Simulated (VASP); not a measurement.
Input of a VASP 6.6.1 run:

The input INCAR:

```
SYSTEM = SmZn3I2
ALGO = All
EDIFF = 1E-6
ENCUT = 690
GGA = PE
GGA_COMPAT = .FALSE.
ISEARCH = 1
ISIF = 2
ISMEAR = 0
KPAR = 4
LASPH = .TRUE.
LCHARG = .TRUE.
LMAXMIX = 6
LREAL = .FALSE.
LVHAR = .TRUE.
LWAVE = .FALSE.
NBANDS = 42
NELM = 300
PREC = Accurate
SIGMA = 0.2
```

File KPOINTS:

```
k-points
0
G
  4 4 2
  0 0 0
```

The input POSCAR:

```
SmZn3I2
1.0
    4.3406197748      0.0000000000      0.0000000000
   -2.1703098874      3.7590869931      0.0000000000
    0.0000000000      0.0000000000     11.3413362737
Sm Zn I
1 3 2
Direct
    0.0000000000      0.0000000000      0.0000000000
    0.0000000000      0.0000000000      0.5000000000
    0.6666666667      0.3333333333      0.5008646955
    0.3333333333      0.6666666667      0.4991353045
    0.6666666667      0.3333333333      0.8307296153
    0.3333333333      0.6666666667      0.1692703847
```

Potentials or basis: VASP PAW PBE potentials, release 64 (Sm, Zn, I).

Launch:

```console
$ cat potpaw_PBE.64/Sm/POTCAR potpaw_PBE.64/Zn/POTCAR potpaw_PBE.64/I/POTCAR > POTCAR
$ mpirun -np 4 vasp_std > vasp.out
```

Task: Predict the band gap on the k mesh.

Result: Zero (bands 33 and 34 overlap by 0.02 eV).

Task: Estimate the largest force.

Result: 0.030 eV/Å.

Forces in eV/Å, atoms in the order of the input:
```
Sm   0.000  0.000  0.000
Zn   0.000  0.000  0.000
Zn   0.000  0.000  0.017
Zn   0.000  0.000 -0.017
I    0.000  0.000  0.030
I    0.000  0.000 -0.030
```

Caveat: the k points lie up to 0.42 Å⁻¹ apart; spin-orbit coupling is left out, which moves the levels of the heavy elements; the run has no spin polarisation; semilocal functionals describe open f shells poorly, which spoils levels, moments and volumes. Spin polarisation is off, so any magnetic state and its effect on volume and gap are missing.

Run time: the PBE single point behind this (6 atoms in its input) needed 3.8 min on 4 MPI ranks of Intel Xeon Platinum 8559C (Emerald Rapids). The host was shared with other jobs, which can slow a run.
